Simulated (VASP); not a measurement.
Wanted: the native input for a VASP 6.6.1 run.

```yaml
Task: single point
Functional: r2SCAN
Potentials_or_basis: VASP PAW PBE potentials, release 64 (Ru_sv)
Cutoff: 620 eV
k_mesh: 15 × 15 × 8
Occupations: gaussian, width 0.1 eV
Spin: no spin polarisation
Dipole_correction: no
Further_INCAR_settings: ALGO = Normal; EDIFF = 1e-06; NBANDS = 23
```

Ru:

```
CELL_PARAMETERS angstrom
2.70235 0.00000 0.00000
-1.35117 2.34030 0.00000
0.00000 0.00000 4.26597
ATOMIC_POSITIONS crystal
Ru 0.33333 0.66667 0.25000
Ru 0.66667 0.33333 0.75000
```

These files were run (other wordings do the same):

POSCAR

```
Ru
1.0
    2.7023482466      0.0000000000      0.0000000000
   -1.3511741233      2.3403022314      0.0000000000
    0.0000000000      0.0000000000      4.2659655348
Ru
2
Direct
    0.3333333333      0.6666666667      0.2500000000
    0.6666666667      0.3333333333      0.7500000000
```

INCAR.step1

```
PREC = Accurate
ENCUT = 620
ISMEAR = 0
SIGMA = 0.1
LREAL = False
LASPH = True
NELM = 120
NBANDS = 23
GGA = PE
ALGO = Normal
EDIFF = 1E-5
LWAVE = True
LCHARG = False
GGA_COMPAT = False
```

INCAR.step2

```
PREC = Accurate
ENCUT = 620
EDIFF = 1E-6
ISMEAR = 0
SIGMA = 0.1
LREAL = False
LASPH = True
NELM = 120
ALGO = Normal
ISIF = 2
LWAVE = False
LCHARG = False
METAGGA = R2SCAN
LMIXTAU = True
NBANDS = 23
ISTART = 1
GGA_COMPAT = False
```

KPOINTS

```
Automatic mesh
0
Gamma
  15 15 8
```

Potentials or basis: VASP PAW PBE potentials, release 64 (Ru_sv).

The run is started by

```sh
$ cat potpaw_PBE.64/Ru_sv/POTCAR > POTCAR
$ cp INCAR.step1 INCAR
$ mpirun -np 1 vasp_std > vasp.out
$ cp INCAR.step2 INCAR
$ mpirun -np 1 vasp_std > vasp.out
```

Results of the run:

```yaml
Pressure: 0.1 GPa
Band_gap_on_the_k_mesh: zero (bands 16 and 17 overlap by 3.23 eV)
```

Caveat: the PAW data sets were made with another functional, which shifts forces and pressure a little.

Run time: 3.8 min on 1 thread of Intel(R) Xeon(R) Platinum 8259CL CPU @ 2.50GHz (Skylake/Cascade Lake), with other jobs on the host, peak memory 0.22 GiB.
